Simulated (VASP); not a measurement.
# MoS2 (R3m) in VASP: notebook

Runs on MoS2. Level: LDA. Tasks: relaxation of the atoms, single point.

Program: VASP 6.6.1. These are calculated values, not measurements. Logs are shortened: lines on timing, memory, paths and dates and some standing lists are left out, and cuts for length are marked.

### 1 The cell of the first run

Symmetry: R3m, No. 160, trigonal system. Conventional cell: a = 3.142 Å, b = 3.142 Å, c = 18.062 Å, α = 90.00°, β = 90.00°, γ = 120.00°. Within 3.2 Å of Mo (site symmetry 3m) lie 6 S at 2.39 Å and 6 Mo at 3.14 Å. S (site symmetry 3m) has 3 Mo at 2.39 Å and 7 S at 3.12 to 3.14 Å within 3.2 Å. Within 3.2 Å of S (site symmetry 3m) lie 3 Mo at 2.39 Å and 7 S at 3.12 to 3.14 Å.

### 2 Relaxation of the atoms, LDA

The input, INCAR:

```
  PREC = Accurate
  ENCUT = 520
  EDIFF = 1E-6
  ISMEAR = 0
  SIGMA = 0.01
  LREAL = False
  LASPH = True
  NELM = 100
  ALGO = Normal
  ISIF = 2
  LWAVE = False
  LCHARG = False
  IBRION = 2
  NSW = 50
  EDIFFG = -0.002
```

The input, KPOINTS:

```
regular mesh
0
Gamma
  8 8 8
```

The input, POSCAR:

```
MoS2
1.0
    1.5709602859      0.9069943440      6.0205454126
   -1.5709602859      0.9069943440      6.0205454126
    0.0000000000     -1.8139886880      6.0205454126
Mo S
1 2
Direct
    0.0000849214      0.0000849214      0.0000849214
    0.2471019553      0.2471019553      0.2471019553
    0.4198131232      0.4198131232      0.4198131232
```

Potentials or basis: VASP PAW LDA potentials, release 64 (Mo_sv, S).

The run is started by

```
$ cat potpaw_LDA.64/Mo_sv/POTCAR potpaw_LDA.64/S/POTCAR > POTCAR
$ mpirun -np 1 vasp_std > vasp.out
```

OUTCAR:

```text
PREC = Accurate
   ENCUT = 520
   EDIFF = 1E-6
   ISMEAR = 0
   LREAL = False
   LASPH = True
   NELM = 100
   ISIF = 2
   IBRION = 2
   NSW = 50
   EDIFFG = -0.002

 ion  position               nearest neighbor table
   1  0.000  0.000  0.000-   2 2.39   2 2.39   2 2.39   3 2.39   3 2.39   3 2.39
   2  0.247  0.247  0.247-   1 2.39   1 2.39   1 2.39
   3  0.420  0.420  0.420-   1 2.39   1 2.39   1 2.39

  LATTYP: Found a trigonal (rhomboedric) cell.
 ALAT       =     6.2878869285
 COS(alpha) =     0.8751608045

  Lattice vectors:

 A1 = (   1.5709602859,   0.9069943440,   6.0205454126)
 A2 = (  -1.5709602859,   0.9069943440,   6.0205454126)
 A3 = (   0.0000000000,  -1.8139886880,   6.0205454126)

Analysis of symmetry for initial positions (statically):
=====================================================================
 Subroutine PRICEL returns:
 Original cell was already a primitive cell.

 Routine SETGRP: Setting up the symmetry group for a
 trigonal (rhombohedral) supercell.

 Subroutine GETGRP returns: Found  6 space group operations
 (whereof  6 operations were pure point group operations)
 out of a pool of 12 trial point group operations.

The static configuration has the point symmetry C_3v.

Analysis of symmetry for dynamics (positions and initial velocities):
=====================================================================
 Subroutine PRICEL returns:
 Original cell was already a primitive cell.

 Routine SETGRP: Setting up the symmetry group for a
 trigonal (rhombohedral) supercell.

 Subroutine GETGRP returns: Found  6 space group operations
 (whereof  6 operations were pure point group operations)
 out of a pool of 12 trial point group operations.

The dynamic configuration has the point symmetry C_3v.

 Subroutine INISYM returns: Found  6 space group operations
 (whereof  6 operations are pure point group operations),
 and found     1 'primitive' translations

----------------------------------------------------------------------------------------

                                     Primitive cell

  volume of cell :      51.4703

  direct lattice vectors                    reciprocal lattice vectors
     1.570960286  0.906994344  6.020545413     0.318276665  0.183757118  0.055365969
    -1.570960286  0.906994344  6.020545413    -0.318276665  0.183757118  0.055365969
     0.000000000 -1.813988688  6.020545413     0.000000000 -0.367514236  0.055365969

  length of vectors
     6.287886928  6.287886928  6.287886928     0.371661276  0.371661276  0.371661276

  position of ions in fractional coordinates (direct lattice)
     0.000084921  0.000084921  0.000084921
     0.247101955  0.247101955  0.247101955
     0.419813123  0.419813123  0.419813123

  ion indices of the primitive-cell ions
   primitive index   ion index
                 1           1
                 2           2
                 3           3

----------------------------------------------------------------------------------------

 KPOINTS: regular mesh

Automatic generation of k-mesh.
 Grid dimensions read from file:
 generate k-points for:    8    8    8

 Generating k-lattice:

  Cartesian coordinates                     Fractional coordinates (reciprocal lattice)
     0.039784583  0.022969640  0.006920746     0.125000000 -0.000000000  0.000000000
    -0.039784583  0.022969640  0.006920746    -0.000000000  0.125000000  0.000000000
     0.000000000 -0.045939279  0.006920746     0.000000000  0.000000000  0.125000000

  Length of vectors
     0.046457660  0.046457660  0.046457660

  Shift w.r.t. Gamma in fractional coordinates (k-lattice)
     0.000000000  0.000000000  0.000000000

 Subroutine IBZKPT returns following result:
 ===========================================

 Found     65 irreducible k-points:

 Following reciprocal coordinates:
            Coordinates               Weight
  0.000000  0.000000  0.000000      1.000000
  0.125000  0.000000  0.000000      6.000000
  0.250000  0.000000  0.000000      6.000000
  0.375000  0.000000  0.000000      6.000000
  0.500000  0.000000  0.000000      3.000000
  0.125000  0.125000  0.000000      6.000000
[... 16 lines left out ...]
  0.250000  0.125000  0.125000      6.000000
  0.375000  0.125000  0.125000      6.000000
 [... further k-points ...]
   k-points           NKPTS =     65   k-points in BZ     NKDIM =     65   number of bands    NBANDS=     17
   number of dos      NEDOS =    301   number of ions     NIONS =      3
   total plane-waves  NPLWV = 110592
   dimension x,y,z NGX =    48 NGY =   48 NGZ =   48
   dimension x,y,z NGXF=    96 NGYF=   96 NGZF=   96
   ions per type =               1   2
   NGX,Y,Z   is equivalent  to a cutoff of  12.69, 12.69, 12.69 a.u.
   NGXF,Y,Z  is equivalent  to a cutoff of  25.38, 25.38, 25.38 a.u.
 SYSTEM =  unknown system
   PREC   = accura    normal or accurate (medium, high low for compatibility)
   ISTART =      0    job   : 0-new  1-cont  2-samecut
   ICHARG =      2    charge: 1-file 2-atom 10-const
   ISPIN  =      1    spin polarized calculation?
   LNONCOLLINEAR =      F non collinear calculations
   LSORBIT =      F    spin-orbit coupling
   LASPH  =      T    aspherical Exc in radial PAW
   ENCUT  =  520.0 eV  38.22 Ry    6.18 a.u.  11.69 11.69 11.69*2*pi/ulx,y,z
   NELM   =    100;   NELMIN=  2; NELMDL= -5     # of ELM steps
   EDIFF  = 0.1E-05   stopping-criterion for ELM
   LREAL  =      F    real-space projection
   EDIFFG = -.2E-02   stopping-criterion for IOM
   NSW    =     50    number of steps for IOM
   IBRION =      2    ionic relax: 0-MD 1-quasi-New 2-CG
   NFREE  =      1    steps in history (QN), initial steepest desc. (CG)
   ISIF   =      2    stress and relaxation
   ISYM   =      2    0-nonsym 1-usesym 2-fastsym
   POTIM  = 0.5000    time-step for ionic-motion
   TEBEG  =    0.0;   TEEND  =   0.0 temperature during run
   PSTRESS=    0.0 pullay stress
   NELECT =      26.0000    total number of electrons
   NUPDOWN=      -1.0000    fix difference up-down
   EMIN   =  10.00;   EMAX   =-10.00  energy-range for DOS
   EFERMI =   0.00;   METHOD = LEGACY
   ISMEAR =     0;   SIGMA  =   0.01  broadening in eV -4-tet -1-fermi 0-gaus
   EFERMI_NEDOS =   21; number of points for ismear=-14 and -15
   IALGO  =     38    algorithm
   IMIX   =      4    mixing-type and parameters
     AMIX     =   0.40;   BMIX     =  1.00
     AMIX_MAG =   1.60;   BMIX_MAG =  1.00
  volume/ion in A,a.u.               =      17.16       115.78
  Fermi-wavevector in a.u.,A,eV,Ry     =   1.303808  2.463840 23.128753  1.699915
  Thomas-Fermi vector in A             =   2.434786
   LORBIT       =      0    0 simple, 1 ext, 2 COOP (PROOUT), +10 PAW based schemes
   GGA     = CA    functional components
   LHFCALC =     F    Hartree Fock is set to
   AEXX    =    0.0000 exact exchange contribution
   IVDW    =     0    specifies the selected vdW correction
   LEPSILON=     F    determine dielectric tensor
   LRPA    =     F    only Hartree local field effects (RPA)
 conjugate gradient relaxation of ions
 non-spin polarized calculation
 Gauss-broadening in eV      SIGMA  =   0.01
  energy-cutoff  :      520.00
  volume of cell :       51.47
 maximum number of plane-waves:      1406
   NGX = 23   NGY = 23   NGZ = 23

--------------------------------------- Ionic step        1  -------------------------------------------

 number of electron      26.0000001 magnetization

 Free energy of the ion-electron system (eV)
  ---------------------------------------------------
  ext. energy  EPLUGINS =         0.00000000
  ---------------------------------------------------
  free energy    TOTEN  =       -24.47272165 eV

  energy without entropy =      -24.47272165  energy(sigma->0) =      -24.47272165

------------------------ aborting loop because EDIFF is reached ----------------------------------------

  FORCE on cell =-STRESS in cart. coord.  units (eV):
  Direction    XX          YY          ZZ          XY          YZ          ZX
  --------------------------------------------------------------------------------------
  -------------------------------------------------------------------------------------
  Total       -0.7129518     -0.7129518     -0.8136867      0.0000000     -0.0000000      0.0000000
  in kB      -22.1928898    -22.1928898    -25.3285864      0.0000000     -0.0000000      0.0000000
  external PRESSURE =     -23.2381220 kB  Pullay stress =       0.0000000 kB
[... 244 lines left out ...]
  energy  without entropy=      -24.4754139090  energy(sigma->0) =      -24.47541391

--------------------------------------- Ionic step        8  -------------------------------------------

 number of electron      26.0000001 magnetization

 Free energy of the ion-electron system (eV)
  ---------------------------------------------------
  ext. energy  EPLUGINS =         0.00000000
  ---------------------------------------------------
  free energy    TOTEN  =       -24.47541447 eV

  energy without entropy =      -24.47541447  energy(sigma->0) =      -24.47541447

 E-fermi :   8.0909     XC(G=0): -11.3326

 val. band max:        8.0125616086   @ k =   0.5000   0.5000   0.5000
 cond. band min:       8.8743244201   @ k =  -0.2500   0.1250  -0.0000
 fundamental gap:      0.8617628115
 Fermi energy:         8.0909172897

 k-point     1 :       0.0000    0.0000    0.0000
  band No.  band energies     occupation
      1     -53.2542      2.00000
      2     -27.6359      2.00000
      3     -27.3671      2.00000
      4     -27.3671      2.00000
      5      -7.2144      2.00000
      6      -5.3692      2.00000
[... 9 lines left out ...]
     16      10.4343      0.00000
     17      10.4343      0.00000
[... 443 lines left out ...]
      1     -53.2310      2.00000
      2     -27.5912      2.00000
      3     -27.5897      2.00000
      4     -27.4179      2.00000
      5      -6.2275      2.00000
      6      -5.2149      2.00000
[... 9 lines left out ...]
     16      10.5112      0.00000
     17      10.9748      0.00000

 [... further k-points ...]

------------------------ aborting loop because EDIFF is reached ----------------------------------------

  FORCE on cell =-STRESS in cart. coord.  units (eV):
  Direction    XX          YY          ZZ          XY          YZ          ZX
  --------------------------------------------------------------------------------------
  -------------------------------------------------------------------------------------
  Total       -0.4765538     -0.4765538     -0.1388193      0.0000000      0.0000000     -0.0000000
  in kB      -14.8342518    -14.8342518     -4.3211905      0.0000000      0.0000000     -0.0000000
  external PRESSURE =     -11.3298980 kB  Pullay stress =       0.0000000 kB
[... 18 lines left out ...]
  FREE ENERGIE OF THE ION-ELECTRON SYSTEM (eV)
  ---------------------------------------------------
  free  energy   TOTEN  =       -24.4754144667 eV

  energy  without entropy=      -24.4754144667  energy(sigma->0) =      -24.47541447

 reached required accuracy - stopping structural energy minimisation
```

Run time: 6.7 min. Hardware: 1 thread of Intel Xeon 8481C, shared host; peak memory 0.3 GiB.

What came out:

```yaml
Free_energy: -24.4754 eV
Energy_gained_by_relaxing: 0.9 meV/atom
Ionic_steps: 8
Pressure_after_relaxing: -1.1 GPa
Band_gap_on_the_k_mesh: 0.86 eV (least direct gap 2.08 eV)
```

The path:
| step | energy change (eV) | largest force (eV/Å) | pressure (GPa) |
| --- | --- | --- | --- |
| 1 | 0.0000 | 0.2298 | -2.32 |
| 2 | -0.0027 | 0.0130 | -1.19 |
| 3 | -0.0027 | 0.0021 | -1.12 |
| 4 | -0.0027 | 0.0064 | -1.13 |
| 5 | -0.0027 | 0.0060 | -1.14 |
| 6 | -0.0027 | 0.0046 | -1.14 |
| 7 | -0.0027 | 0.0038 | -1.14 |
| 8 | -0.0027 | 0.0019 | -1.13 |

Final structure:
```
Mo S
1.0
     1.57096    0.90699    6.02055
    -1.57096    0.90699    6.02055
     0.00000   -1.81399    6.02055
Mo S
1 2
Direct
  0.00009 0.00009 0.00009
  0.24774 0.24774 0.24774
  0.41917 0.41917 0.41917
```

(Continued in part 2 of 2.)
